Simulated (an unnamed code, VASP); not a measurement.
One calculation of Ga3Se, two programs

File INCAR:

```
SYSTEM = Ga3Se
PREC     = Accurate       ! precision mode
ENCUT    = 500            ! plane-wave cutoff, eV
EDIFF    = 1E-6           ! SCF threshold, eV
ISMEAR   = -1             ! smearing method
SIGMA    = 0.1            ! smearing width, eV
LREAL    = .False.        ! projectors in reciprocal space
LASPH    = .True.         ! aspherical terms in the spheres
NELM     = 120            ! most SCF steps
ALGO     = Normal         ! electronic algorithm
ISIF     = 2              ! what is computed and relaxed
LWAVE    = .False.        ! write WAVECAR
LCHARG   = .False.        ! write CHGCAR
GGA      = PE             ! functional
IVDW     = 12             ! dispersion correction
NBANDS   = 30             ! bands
GGA_COMPAT= .False.
```

Contents of KPOINTS:

```
regular mesh
0
Gamma
  4 4 4
  0 0 0
```

POSCAR

```
Ga3Se
1.0
    4.3413100000      0.0021800000      0.0006200000
    0.0021800000      4.4800900000     -0.0006700000
    0.0006200000     -0.0006700000      4.3779600000
Ga Se
3 1
Direct
    0.0008500000      0.5021400000      0.4971400000
    0.5029794395      0.0016860493      0.5061301709
    0.5008500000      0.4974000000      0.0063700000
    0.9934600000      0.0000500000      0.9935300000
```

Input for the unnamed code:

```yaml
crystal:
  lattice:
    - [4.34131, 0.00218, 0.00062]
    - [0.00218, 4.48009, -0.00067]
    - [0.00062, -0.00067, 4.37796]
  atoms:
    - { symbol: Ga, position: [0.00085, 0.50214, 0.49714] }
    - { symbol: Ga, position: [0.502979439548562, 0.0016860493062132516, 0.5061301708787918] }
    - { symbol: Ga, position: [0.50085, 0.4974, 0.00637] }
    - { symbol: Se, position: [0.99346, 5.0e-05, 0.99353] }
basis:
  ecutwfc: 540.0
  xc_grid: 2
kpoints:
  mp_grid:
    grid: [4, 4, 4]
hamiltonian:
  xc: pbe
  dispersion: d3bj
scf:
  convergence:
    dr2_threshold: 1.0e-09
  occupations:
    method: fermi_dirac
    width: 0.1
output:
  forces: true
  stress: true
```

Alike in both runs: task single point; functional PBE; dispersion D3(BJ); k mesh 4 × 4 × 4; occupations fermi-dirac, width 0.1 eV; no spin polarisation.

|  | VASP | unnamed code |
| --- | --- | --- |
| version | VASP 6.6.1 | unnamed code |
| potentials or method | VASP PAW PBE potentials, release 64 (Ga_d, Se), cutoff 500 eV | plane waves, PAW |
| valence electrons in the cell | 45 | 55 |

```tsv
	VASP	unnamed code	unnamed code less VASP
pressure (GPa)	-1.6	-1.6	-0.04
rms of the force components (eV/Å)	0.017	0.017	-0.0005
```

Atom by atom the forces differ by 0.001 eV/Å (rms over components). VASP's potentials hold 45 valence electrons a cell and the unnamed code's 55, so a difference there can come from the potentials and not from the codes. The unnamed code's warnings: stress scf threshold loose.

The k mesh is coarse, so the values compare programs but aren't converged.
